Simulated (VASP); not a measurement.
# Ba (P6_3/mmc) in VASP: single point with PBE

Aim: the single point of Ba with PBE.

Program: VASP 6.6.1. These are calculated values, not measurements. Logs are shortened: lines on timing, memory, paths and dates and some standing lists are left out, and cuts for length are marked.

## (1) The cell of the first run

Symmetry: P6_3/mmc, No. 194, hexagonal system. The conventional cell has a = 4.496 Å, b = 4.496 Å, c = 14.685 Å, α = 90.00°, β = 90.00°, γ = 120.00°. Within 5.9 Å of Ba (site symmetry -3m) lie 12 Ba at 4.50 Å. Ba (site symmetry -6m2) has 12 Ba at 4.50 Å within 5.9 Å.

This isn't the form of Ba at room conditions, which is bcc.

## (2) Single point, PBE

Input file INCAR:

```
SYSTEM = Ba
PREC = Accurate ; ENCUT = 520
EDIFF = 1E-7 ; ISMEAR = 0
SIGMA = 0.1 ; LREAL = .FALSE.
LASPH = .TRUE. ; NELM = 80
ALGO = Fast ; ISIF = 2
LWAVE = .FALSE. ; LCHARG = .FALSE.
GGA = PE ; NBANDS = 28
```

Input file KPOINTS:

```
Automatic mesh
0
G
  12 12 4
  0 0 0
```

Input file POSCAR:

```
Ba
1.0
    4.4958571134      0.0000000000      0.0000000000
   -2.2479285567      3.8935264720      0.0000000000
    0.0000000000      0.0000000000     14.6845035252
Ba
4
Direct
    0.0000000000      0.0000000000      0.0000000000
    0.3333333333      0.6666666667      0.2500000000
    0.0000000000      0.0000000000      0.5000000000
    0.6666666667      0.3333333333      0.7500000000
```

Potentials or basis: VASP PAW PBE potentials, release 64 (Ba_sv).

Command:

```console
$ cat potpaw_PBE.64/Ba_sv/POTCAR > POTCAR
$ mpirun -np 1 vasp_std > vasp.out
```

OUTCAR:

```text
SYSTEM = Ba
   PREC = Accurate
   ENCUT = 520
   EDIFF = 1E-7
   ISMEAR = 0
   LREAL = .FALSE.
   LASPH = .TRUE.
   NELM = 80
   ISIF = 2
   GGA = PE

 ion  position               nearest neighbor table
   1  0.000  0.000  0.000-   2 4.50   4 4.50   4 4.50   2 4.50   4 4.50   2 4.50
   2  0.333  0.667  0.250-   1 4.50   3 4.50   1 4.50   3 4.50   1 4.50   3 4.50
   3  0.000  0.000  0.500-   2 4.50   4 4.50   4 4.50   2 4.50   4 4.50   2 4.50
   4  0.667  0.333  0.750-   1 4.50   3 4.50   1 4.50   3 4.50   1 4.50   3 4.50

  LATTYP: Found a hexagonal cell.
 ALAT       =     4.4958571134
 C/A-ratio  =     3.2662300324

  Lattice vectors:

 A1 = (   4.4958571134,   0.0000000000,   0.0000000000)
 A2 = (  -2.2479285567,   3.8935264720,   0.0000000000)
 A3 = (   0.0000000000,   0.0000000000,  14.6845035252)

Analysis of symmetry for initial positions (statically):
=====================================================================
 Subroutine PRICEL returns:
 Original cell was already a primitive cell.

 Routine SETGRP: Setting up the symmetry group for a
 hexagonal supercell.

 Subroutine GETGRP returns: Found 24 space group operations
 (whereof 12 operations were pure point group operations)
 out of a pool of 24 trial point group operations.

The static configuration has the point symmetry D_3d.
 The point group associated with its full space group is D_6h.

Analysis of symmetry for dynamics (positions and initial velocities):
=====================================================================
 Subroutine PRICEL returns:
 Original cell was already a primitive cell.

 Routine SETGRP: Setting up the symmetry group for a
 hexagonal supercell.

 Subroutine GETGRP returns: Found 24 space group operations
 (whereof 12 operations were pure point group operations)
 out of a pool of 24 trial point group operations.

The dynamic configuration has the point symmetry D_3d.
 The point group associated with its full space group is D_6h.

 Subroutine INISYM returns: Found 24 space group operations
 (whereof 12 operations are pure point group operations),
 and found     1 'primitive' translations

----------------------------------------------------------------------------------------

                                     Primitive cell

  volume of cell :     257.0484

  direct lattice vectors                    reciprocal lattice vectors
     4.495857113  0.000000000  0.000000000     0.222426998  0.128418287  0.000000000
    -2.247928557  3.893526472  0.000000000     0.000000000  0.256836574  0.000000000
     0.000000000  0.000000000 14.684503525     0.000000000  0.000000000  0.068099000

  length of vectors
     4.495857113  4.495857113 14.684503525     0.256836574  0.256836574  0.068099000

  position of ions in fractional coordinates (direct lattice)
     0.000000000  0.000000000  0.000000000
     0.333333333  0.666666667  0.250000000
     0.000000000  0.000000000  0.500000000
     0.666666667  0.333333333  0.750000000

  ion indices of the primitive-cell ions
   primitive index   ion index
                 1           1
                 2           2
                 3           3
                 4           4

----------------------------------------------------------------------------------------

 KPOINTS: Automatic mesh

Automatic generation of k-mesh.
 Grid dimensions read from file:
 generate k-points for:   12   12    4

 Generating k-lattice:

  Cartesian coordinates                     Fractional coordinates (reciprocal lattice)
     0.018535583  0.010701524  0.000000000     0.083333333  0.000000000  0.000000000
     0.000000000  0.021403048  0.000000000     0.000000000  0.083333333  0.000000000
     0.000000000  0.000000000  0.017024750     0.000000000  0.000000000  0.250000000

  Length of vectors
     0.021403048  0.021403048  0.017024750

  Shift w.r.t. Gamma in fractional coordinates (k-lattice)
     0.000000000  0.000000000  0.000000000

 Subroutine IBZKPT returns following result:
 ===========================================

 Found     57 irreducible k-points:

 Following reciprocal coordinates:
            Coordinates               Weight
  0.000000  0.000000  0.000000      1.000000
  0.083333 -0.000000  0.000000      6.000000
  0.166667 -0.000000  0.000000      6.000000
  0.250000 -0.000000  0.000000      6.000000
  0.333333  0.000000  0.000000      6.000000
  0.416667 -0.000000  0.000000      6.000000
[... 16 lines left out ...]
  0.250000 -0.000000  0.250000     12.000000
  0.333333  0.000000  0.250000     12.000000
 [... further k-points ...]
   k-points           NKPTS =     57   k-points in BZ     NKDIM =     57   number of bands    NBANDS=     28
   number of dos      NEDOS =    301   number of ions     NIONS =      4
   total plane-waves  NPLWV = 145152
   dimension x,y,z NGX =    36 NGY =   36 NGZ =  112
   dimension x,y,z NGXF=    72 NGYF=   72 NGZF=  224
   ions per type =               4
   NGX,Y,Z   is equivalent  to a cutoff of  13.31, 13.31, 12.68 a.u.
   NGXF,Y,Z  is equivalent  to a cutoff of  26.62, 26.62, 25.36 a.u.
 SYSTEM =  Ba
   PREC   = accura    normal or accurate (medium, high low for compatibility)
   ISTART =      0    job   : 0-new  1-cont  2-samecut
   ICHARG =      2    charge: 1-file 2-atom 10-const
   ISPIN  =      1    spin polarized calculation?
   LNONCOLLINEAR =      F non collinear calculations
   LSORBIT =      F    spin-orbit coupling
   LASPH  =      T    aspherical Exc in radial PAW
   ENCUT  =  520.0 eV  38.22 Ry    6.18 a.u.   8.36  8.36 27.30*2*pi/ulx,y,z
   NELM   =     80;   NELMIN=  2; NELMDL= -5     # of ELM steps
   EDIFF  = 0.1E-06   stopping-criterion for ELM
   LREAL  =      F    real-space projection
   EDIFFG = 0.1E-05   stopping-criterion for IOM
   NSW    =      0    number of steps for IOM
   IBRION =     -1    ionic relax: 0-MD 1-quasi-New 2-CG
   NFREE  =      0    steps in history (QN), initial steepest desc. (CG)
   ISIF   =      2    stress and relaxation
   ISYM   =      2    0-nonsym 1-usesym 2-fastsym
   POTIM  = 0.5000    time-step for ionic-motion
   TEBEG  =    0.0;   TEEND  =   0.0 temperature during run
   PSTRESS=    0.0 pullay stress
   NELECT =      40.0000    total number of electrons
   NUPDOWN=      -1.0000    fix difference up-down
   EMIN   =  10.00;   EMAX   =-10.00  energy-range for DOS
   EFERMI =   0.00;   METHOD = LEGACY
   ISMEAR =     0;   SIGMA  =   0.10  broadening in eV -4-tet -1-fermi 0-gaus
   EFERMI_NEDOS =   21; number of points for ismear=-14 and -15
   IALGO  =     68    algorithm
   IMIX   =      4    mixing-type and parameters
     AMIX     =   0.40;   BMIX     =  1.00
     AMIX_MAG =   1.60;   BMIX_MAG =  1.00
  volume/ion in A,a.u.               =      64.26       433.66
  Fermi-wavevector in a.u.,A,eV,Ry     =   0.880555  1.664008 10.549648  0.775377
  Thomas-Fermi vector in A             =   2.000931
   LORBIT       =      0    0 simple, 1 ext, 2 COOP (PROOUT), +10 PAW based schemes
   GGA     = PE    functional components
   LHFCALC =     F    Hartree Fock is set to
   AEXX    =    0.0000 exact exchange contribution
   IVDW    =     0    specifies the selected vdW correction
   LEPSILON=     F    determine dielectric tensor
   LRPA    =     F    only Hartree local field effects (RPA)
 non-spin polarized calculation
 RMM-DIIS sequential band-by-band and
 Gauss-broadening in eV      SIGMA  =   0.10
  energy-cutoff  :      520.00
  volume of cell :      257.05
 maximum number of plane-waves:      6978
 NGX is ok and might be reduce to    36
   NGX = 17   NGY = 17   NGZ = 55

 number of electron      40.0000000 magnetization

 Free energy of the ion-electron system (eV)
  ---------------------------------------------------
  ext. energy  EPLUGINS =         0.00000000
  ---------------------------------------------------
  free energy    TOTEN  =        -7.57922668 eV

  energy without entropy =       -7.54532903  energy(sigma->0) =       -7.56227785

 E-fermi :   1.6409     XC(G=0):  -7.3451

 val. band max:        1.6403222391   @ k =   0.4167   0.0833   0.2500
 cond. band min:       1.6572662453   @ k =   0.4167  -0.0000   0.5000
 fundamental gap:      0.0169440062
 Fermi energy:         1.6408509580

 k-point     1 :       0.0000    0.0000    0.0000
  band No.  band energies     occupation
      1     -27.3180      2.00000
      2     -27.3023      2.00000
      3     -27.2967      2.00000
      4     -27.2808      2.00000
      5     -12.7126      2.00000
      6     -12.5057      2.00000
[... 20 lines left out ...]
     27       3.3208      0.00000
     28       3.3593      0.00000

 k-point     2 :       0.0833   -0.0000    0.0000
  band No.  band energies     occupation
      1     -27.3158      2.00000
      2     -27.3006      2.00000
      3     -27.2950      2.00000
      4     -27.2798      2.00000
      5     -12.7031      2.00000
      6     -12.5082      2.00000
[... 20 lines left out ...]
     27       3.3739      0.00000
     28       3.5298      0.00000

 k-point     3 :       0.1667   -0.0000    0.0000
  band No.  band energies     occupation
      1     -27.3098      2.00000
      2     -27.2962      2.00000
      3     -27.2906      2.00000
      4     -27.2769      2.00000
      5     -12.6762      2.00000
      6     -12.5228      2.00000
[... 20 lines left out ...]
     27       3.4780      0.00000
     28       3.5887      0.00000

 k-point     4 :       0.2500   -0.0000    0.0000
  band No.  band energies     occupation
      1     -27.3012      2.00000
      2     -27.2901      2.00000
      3     -27.2845      2.00000
      4     -27.2733      2.00000
      5     -12.6378      2.00000
      6     -12.5670      2.00000
[... 20 lines left out ...]
     27       3.3478      0.00000
     28       3.4653      0.00000

 k-point     5 :       0.3333    0.0000    0.0000
  band No.  band energies     occupation
      1     -27.2921      2.00000
      2     -27.2840      2.00000
      3     -27.2784      2.00000
      4     -27.2702      2.00000
      5     -12.6382      2.00000
      6     -12.6329      2.00000
[... 20 lines left out ...]
     27       3.1845      0.00000
     28       3.3074      0.00000

 k-point     6 :       0.4167   -0.0000    0.0000
  band No.  band energies     occupation
      1     -27.2847      2.00000
      2     -27.2795      2.00000
      3     -27.2739      2.00000
      4     -27.2687      2.00000
      5     -12.6868      2.00000
      6     -12.6833      2.00000
[... 463 lines left out ...]
      5     -12.6886      2.00000
      6     -12.5835      2.00000
[... 20 lines left out ...]
     27       3.3901      0.00000
     28       3.4304      0.00000

 k-point    22 :       0.1667   -0.0000    0.2500
  band No.  band energies     occupation
      1     -27.3085      2.00000
      2     -27.3002      2.00000
      3     -27.2866      2.00000
      4     -27.2781      2.00000
      5     -12.6645      2.00000
      6     -12.5811      2.00000
[... 20 lines left out ...]
     27       3.4864      0.00000
     28       3.5737      0.00000

 k-point    23 :       0.2500   -0.0000    0.2500
  band No.  band energies     occupation
      1     -27.3002      2.00000
      2     -27.2932      2.00000
      3     -27.2814      2.00000
      4     -27.2743      2.00000
      5     -12.6328      2.00000
      6     -12.5934      2.00000
[... 20 lines left out ...]
     27       3.2796      0.00000
     28       3.3977      0.00000

 k-point    24 :       0.3333    0.0000    0.2500
  band No.  band energies     occupation
      1     -27.2913      2.00000
      2     -27.2861      2.00000
      3     -27.2763      2.00000
      4     -27.2710      2.00000
      5     -12.6421      2.00000
      6     -12.6153      2.00000
[... 20 lines left out ...]
     27       3.1286      0.00000
     28       3.3046      0.00000

 [... further k-points ...]
[... 5 lines left out ...]
  --------------------------------------------------------------------------------------
  -------------------------------------------------------------------------------------
  Total        0.0362986      0.0362986      0.0210935      0.0000000      0.0000000      0.0000000
  in kB        0.2262483      0.2262483      0.1314755      0.0000000      0.0000000      0.0000000
  external PRESSURE =       0.1946574 kB  Pullay stress =       0.0000000 kB

 VOLUME and BASIS-vectors are now :
 -----------------------------------------------------------------------------
  energy-cutoff  :      520.00
  volume of cell :      257.05
      direct lattice vectors                 reciprocal lattice vectors
     4.495857113  0.000000000  0.000000000     0.222426998  0.128418287  0.000000000
    -2.247928557  3.893526472  0.000000000     0.000000000  0.256836574  0.000000000
     0.000000000  0.000000000 14.684503525     0.000000000  0.000000000  0.068099000

 POSITION                                       TOTAL-FORCE (eV/Angst)
 -----------------------------------------------------------------------------------
      0.00000      0.00000      0.00000        -0.000000      0.000000      0.000000
     -0.00000      2.59568      3.67113        -0.000000     -0.000000     -0.000000
      0.00000      0.00000      7.34225        -0.000000      0.000000      0.000000
      2.24793      1.29784     11.01338         0.000000      0.000000      0.000000
 -----------------------------------------------------------------------------------
    total drift:                               -0.000000      0.000000      0.000000

  FREE ENERGIE OF THE ION-ELECTRON SYSTEM (eV)
  ---------------------------------------------------
  free  energy   TOTEN  =        -7.5792266806 eV

  energy  without entropy=       -7.5453290276  energy(sigma->0) =       -7.56227785
```

Wall time 4.3 min (1 thread of Intel Xeon 6975P-C (Granite Rapids), shared host); peak memory 0.56 GiB.

Results:

| Property | Result |
| --- | --- |
| Free energy | -7.5792 eV |
| Pressure | 0.0 GPa |
| Band gap on the k mesh | zero (bands 20 and 21 overlap by 0.12 eV) |

Levels at points of the mesh, in eV from the Fermi level:
```csv
k point,band 18,band 19,band 20,band 21,band 22,band 23
"(0.00, 0.00, 0.00)",-1.87,-1.86,-0.98,0.95,0.98,0.98
"(0.50, 0.00, 0.00)",-0.86,-0.51,-0.42,0.08,0.10,0.23
"(0.00, 0.00, 0.50)",-2.54,-1.20,-1.20,0.83,0.83,1.43
"(0.50, 0.00, 0.50)",-0.78,-0.64,-0.64,-0.03,-0.03,0.69
```

Caveat: spin-orbit coupling is left out, which moves the levels of the heavy elements.
